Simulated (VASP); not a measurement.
Runs of VASP 6.6.1 on Au. The structure is that of space group Cmcm (No. 63), or close to it. The cells are those of the table. 

```tsv
cell	gap on the mesh (eV)	pressure (GPa)	largest force (eV/Å)
a = 4.028, b = 4.028, c = 3.833 Å, angles 90.0, 90.0, 139.5°, 2 atoms	none	4.7	0.02
a = 4.083, b = 4.083, c = 3.885 Å, angles 90.0, 90.0, 139.5°, 2 atoms	none	(a)	-
a = 3.972, b = 3.972, c = 3.779 Å, angles 90.0, 90.0, 139.5°, 2 atoms	none	10.2	0.04
a = 3.913, b = 3.913, c = 3.723 Å, angles 90.0, 90.0, 139.5°, 2 atoms	none	17.6	0.07
```

Alike in all rows: task single point; level BLYP; potentials or basis VASP PAW PBE potentials, release 64 (Au); no spin polarisation; k mesh 13 × 13 × 9; cutoff (eV) 520; smearing fermi-dirac 0.1 eV.

Task: Estimate the missing entries.

Result: (a) 0.4.

Caveats: the PAW data sets were made with another functional, which shifts forces and pressure a little; spin-orbit coupling is left out, which moves the levels of the heavy elements; the cell stands under pressure (at least some runs).

A k mesh can miss the band edges, and the runs leave out spin-orbit coupling on Au.

A gap of «none» marks levels without a gap at the run's occupations.

Cost: 4 timed runs behind this (BLYP single point; inputs of 2 atoms) needed 2 to 2.4 min of wall time each, on one MPI rank of Intel Xeon 6975P-C (Granite Rapids). Launch command: `mpirun -np 1 vasp_std > vasp.out`. The hosts were shared with other jobs, which can slow a run.
